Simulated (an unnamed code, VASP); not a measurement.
## H8C2O: VASP beside the unnamed code

```
CELL_PARAMETERS angstrom
6.72984 0.00000 0.00000
0.00000 6.72984 0.00000
0.00000 0.00000 6.72984
ATOMIC_POSITIONS crystal
H 0.85876 0.81804 0.50503
H 0.78457 0.88675 0.55080
H 0.07451 0.51622 0.66407
H 0.09253 0.48715 0.55555
H 0.12817 0.81082 0.77606
H 0.13342 0.90894 0.83111
H 0.43689 0.09522 0.61046
H 0.52197 0.33273 0.86294
H 0.65803 0.35003 0.63430
H 0.88212 0.34274 0.94464
H 0.79973 0.09641 0.98798
H 0.93489 0.15507 0.76712
H 0.33677 0.76631 0.95174
H 0.61747 0.87017 0.13403
H 0.67376 0.70155 0.93702
H 0.83599 0.59129 0.25490
H 0.60175 0.58969 0.37612
H 0.65506 0.41672 0.18214
H 0.22963 0.49262 0.16337
H 0.40888 0.27451 0.35558
H 0.36052 0.18099 0.11368
H 0.28561 0.92245 0.37041
H 0.11126 0.08771 0.48845
H 0.06301 0.99279 0.24779
C 0.82185 0.20983 0.87224
C 0.62897 0.25275 0.76457
C 0.67627 0.57016 0.23200
C 0.59652 0.71571 0.08149
C 0.18153 0.04739 0.34582
C 0.28859 0.22430 0.25553
O 0.54407 0.06546 0.70221
O 0.38711 0.67768 0.05394
O 0.15122 0.38405 0.22307
```

Alike in both runs: functional PBE; dispersion D3(BJ); k mesh 1 × 1 × 1; occupations fermi-dirac, width 0.05 eV; no spin polarisation.

The unnamed code relaxed the structure, and its values are those at the end. VASP's run is a single point on that final structure, the one shown.

```csv
,VASP,unnamed code
version,VASP 6.6.1,unnamed code
potentials or method,"VASP PAW PBE potentials, release 64 (H, C, O)","scalar-relativistic, plane waves, PAW"
plane-wave cutoff (eV),520,420
valence electrons in the cell,66,66
```

The unnamed code gave:

* rms of the force components (eV/Å): 0.106

Task: What did VASP give for the same quantities?

Result: rms of the force components (eV/Å): 0.099.

Run times:

|  | VASP | unnamed code |
| --- | --- | --- |
| wall time | not given | 21 s |
| run on | 1 core | 1 thread |
| processor | Intel Xeon 6975P-C (Granite Rapids) | Arm Neoverse V2 |
| launch command | `mpirun -np 1 vasp_gam > vasp.out` | `dft run input.yaml --threads 1 --pin off --max-ram 3072MiB --backend cpu --events-out ev --progress --plain --runs-dir out` |

Each time is that of a single run on a shared host, so it is rough. The unnamed code's time covers its whole relaxation, of 13 steps. The unnamed code was a development build. These times show the scale of the cost.
